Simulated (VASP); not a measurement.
Here is a VASP 6.6.1 calculation.

Contents of INCAR:

```
SYSTEM = Pd
  ALGO = Normal
  EDIFF = 1E-7
  ENCUT = 520
  GGA = CA
  ISIF = 2
  ISMEAR = -1
  LASPH = .True.
  LCHARG = .False.
  LREAL = .False.
  LWAVE = .False.
  NBANDS = 72
  NELM = 100
  PREC = Accurate
  SIGMA = 0.1
```

File KPOINTS:

```
k-points
0
Gamma
  3 3 1
  0 0 0
```

The input POSCAR:

```
Pd
1.0
    5.5012910000      0.0000000000      0.0000000000
    2.7506450000      4.7642580000      0.0000000000
    0.0000000000      0.0000000000     16.4917850000
Pd
12
Direct
    0.1666670592      0.1666576411      0.0606362501
    0.6666769660      0.1666576411      0.0606362501
    0.1666555179      0.6666725438      0.0606362501
    0.6666654247      0.6666725438      0.0606362501
   -0.3634400464      0.3596572646      0.2064361135
    0.1150090760      0.4431330125      0.1931143293
   -0.2944053232      0.8930666643      0.1977105571
    0.1832377727      0.8855943570      0.1914286416
   -0.0712576742      0.2049007422      0.3324079231
    0.4546887325      0.2069787153      0.3413517700
   -0.0229407446      0.7409548349      0.3294185560
    0.3843492119      0.7837736747      0.3285939030
```

Potentials or basis: VASP PAW LDA potentials, release 64 (Pd).

Command:

```console
$ cat potpaw_LDA.64/Pd/POTCAR > POTCAR
$ mpirun -np 1 vasp_std > vasp.out
```

Q: Predict the largest force.

A: 4.054 eV/Å.

Q: Predict the band gap on the k mesh.

A: Zero (bands 60 and 61 overlap by 0.38 eV).

Forces on the atoms (eV/Å):
```
Pd   0.003 -0.093 -0.078
Pd   0.022  0.099  0.080
Pd  -0.031 -0.210 -0.797
Pd  -0.229 -0.215  0.498
Pd   0.899  2.219 -0.634
Pd   0.134 -2.853  0.835
Pd  -2.890  0.594 -0.197
Pd   0.932  1.050 -0.387
Pd   1.032  2.678  0.248
Pd  -0.453  0.787 -0.595
Pd  -2.776 -1.849  0.484
Pd   3.357 -2.208  0.544
```

Caveat: the k points lie up to 0.44 Å⁻¹ apart; the atoms stand as in a frame of molecular dynamics; there is no dipole correction, which matters where the two faces differ.

Timing: the LDA single point behind this (12 atoms in its input) took 17 min of wall time on one MPI rank of AMD EPYC 7571. The host was shared with other jobs.
